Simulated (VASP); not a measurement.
Crystal: YGa3N4.

```xyz
8
Lattice="5.3040 0.0000 0.0329 0.0000 3.3318 0.0000 0.0350 0.0000 5.8514" Properties=species:S:1:pos:R:3 pbc="T T T"
Ga    0.0291    0.0000    3.9632
Ga   -0.0102    1.6659    0.9123
Ga    2.7288    1.6659    4.8987
Y     2.7145    0.0000    1.9808
N     3.3958    0.0000    4.0996
N     3.3858    1.6659    0.8044
N     0.7370    1.6659    4.8651
N     0.4192    0.0000    1.9638
```

Base run:

```yaml
Program: VASP 6.6.1
Functional: PBE
Potentials_or_basis: VASP PAW PBE potentials, release 64 (Ga_d, Y_sv, N)
Cutoff: 520 eV
k_mesh: 6 × 8 × 4
Occupations: fermi-dirac, width 0.02 eV
Spin: no spin polarisation
```

Its results: band gap on the k mesh 1.29 eV (least direct gap 1.57 eV); pressure 4.4 GPa; largest force 0.243 eV/Å.

The run is repeated on the same cell with these changes: functional from PBE to r2SCAN; occupations from fermi-dirac, width 0.02 eV to gaussian, width 0.01 eV. What comes out?

Band gap on the k mesh 1.67 eV (least direct gap 1.96 eV); pressure 0.7 GPa; largest force 0.059 eV/Å.

Caveats: the cell stands under pressure (at least some runs); the PAW data sets were made with another functional, which shifts forces and pressure a little (at least some runs).

A k mesh can miss the band edges.

Wall-clock times with 8 atoms in the input: PBE single point, 8.5 min on one MPI rank of Intel Xeon 8481C; r2SCAN single point, 18 min on one MPI rank of Intel Xeon (Emerald Rapids). Launch command: `mpirun -np 1 vasp_std > vasp.out`. Each time covers all that its run computed. The hosts were shared, so the times are rough.
